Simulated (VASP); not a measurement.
Here is a VASP 6.6.1 calculation.

The input INCAR:

```
SYSTEM = As
PREC = Accurate
ENCUT = 400
EDIFF = 1E-6
ISMEAR = 0
SIGMA = 0.03
LREAL = .False.
LASPH = .True.
NELM = 120
ALGO = Normal
ISIF = 2
LWAVE = .False.
LCHARG = .False.
LDIPOL = .True.
IDIPOL = 3
DIPOL = 0.5 0.5 0.289
GGA = PE
IVDW = 12
NBANDS = 12
GGA_COMPAT = .False.
NELMDL = -8
```

The input KPOINTS:

```
regular mesh
0
Gamma
  12 12 1
  0 0 0
```

POSCAR

```
As
1.0
    3.5708954811      0.0000000000      0.0000000000
   -1.7854477405      3.0924862009      0.0000000000
    0.0000000000      0.0000000000     26.6000000028
As
2
Direct
    0.3333333333      0.6666666667      0.2631908326
    0.6666666667      0.3333333333      0.3157565358
```

Potentials or basis: VASP PAW PBE potentials, release 64 (As).

The run is started by

```bash
$ cat potpaw_PBE.64/As/POTCAR > POTCAR
$ mpirun -np 1 vasp_std > vasp.out
```

Problem. Estimate the band gap on the k mesh.

Solution. 1.55 eV (least direct gap 2.04 eV).

Problem. Estimate the dispersion energy per atom.

Solution. -0.212 eV.

Problem. Estimate the largest force.

Solution. 0.090 eV/Å.

Forces in eV/Å, atoms in the order of the input:
```
As   0.000  0.000 -0.090
As   0.000  0.000  0.090
```

The PBE+D3(BJ) single point behind this (2 atoms in its input) took 56 s on one MPI rank of Intel Xeon 8481C. The host was shared with other jobs.
